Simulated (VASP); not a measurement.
Ag: elastic constants with PBEsol

The system is Ag.

```xyz
1
Lattice="0.0000 1.9773 1.9773 1.9773 0.0000 1.9773 1.9773 1.9773 0.0000" Properties=species:S:1:pos:R:3 pbc="T T T"
Ag    0.0000    0.0000    0.0000
```

```json
{
  "Program": "VASP 6.6.1",
  "Task": "elastic constants",
  "Functional": "PBEsol",
  "Potentials or basis": "VASP PAW PBE potentials, release 64 (Ag)",
  "Cutoff": "600 eV",
  "k mesh": "20 × 20 × 20",
  "Occupations": "fermi-dirac, width 0.15 eV",
  "Spin": "no spin polarisation",
  "Dipole correction": "no",
  "Ions in elastic constants": "relaxed",
  "Further INCAR settings": "ALGO = Fast; EDIFF = 1e-08; NBANDS = 12; IBRION = 6; POTIM = 0.015; NSW = 1; ISIF = 3"
}
```

```
Elastic constants C11, C12, C44 : 212, 159, 80 GPa
Voigt bulk modulus              : 177 GPa
```

Elastic tensor in Voigt notation (GPa, in the Cartesian axes of the cell as first typed):
```
212 159 159   0   0   0
159 212 159   0   0   0
159 159 212   0   0   0
  0   0   0  80   0   0
  0   0   0   0  80   0
  0   0   0   0   0  80
```

Clamped-ion elastic tensor (GPa):
```
212 159 159   0   0   0
159 212 159   0   0   0
159 159 212   0   0   0
  0   0   0  80   0   0
  0   0   0   0  80   0
  0   0   0   0   0  80
```

It took 23 min on 1 thread of Intel(R) Xeon(R) 6975P-C (Granite Rapids), on a shared host, peak memory 0.88 GiB.

Note on the elastic constants: the cell is under a pressure of 10.7 GPa, the mean of the first three numbers on the first "in kB" line of OUTCAR. With IBRION = 6, VASP's tables follow a convention in which the nine constants of the upper-left block (C11, C12, …, C33) lack the cell's pressure, while stability, moduli and sound speeds follow from the slopes of stress against strain, which include it. So 10.7 GPa was added to those nine, and the others, such as C44, are unchanged. That makes C11 212 GPa in place of 202, and the Voigt bulk modulus 177 GPa in place of 166.

Caveat: the cell is under stress, which shifts elastic constants; the PAW data sets were made with another functional, which shifts forces and pressure a little.
